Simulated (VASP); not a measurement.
A run of VASP 6.6.1 is set up as follows.

Contents of INCAR:

```
SYSTEM = I
PREC = Accurate ; ENCUT = 520
EDIFF = 1E-6 ; ISMEAR = -1
SIGMA = 0.08 ; LREAL = .FALSE.
LASPH = .TRUE. ; NELM = 80
ALGO = Normal ; ISIF = 2
LWAVE = .FALSE. ; LCHARG = .FALSE.
NBANDS = 14
```

Contents of KPOINTS:

```
Automatic mesh
0
G
  12 12 7
  0 0 0
```

POSCAR

```
I
1.0
    3.8059600065      0.0000000000      0.0000000000
   -1.9029800032      3.2960580515      0.0000000000
    0.0000000000      0.0000000000      4.8934290635
I
2
Direct
    0.3333333333      0.6666666667      0.2500000000
    0.6666666667      0.3333333333      0.7500000000
```

Potentials or basis: VASP PAW LDA potentials, release 64 (I).

Launch:

```sh
$ cat potpaw_LDA.64/I/POTCAR > POTCAR
$ mpirun -np 1 vasp_std > vasp.out
```

Problem. Predict the pressure.

Solution. 2.9 GPa.

Problem. Estimate the band gap on the k mesh.

Solution. Zero (bands 7 and 8 overlap by 2.35 eV).

Caveat: spin-orbit coupling is left out, which moves the levels of the heavy elements.

Time and hardware: the LDA single point behind this (2 atoms in its input) needed 16 s on one MPI rank of AMD EPYC 9R45 (Zen 5). The host was shared with other jobs, which can slow a run.
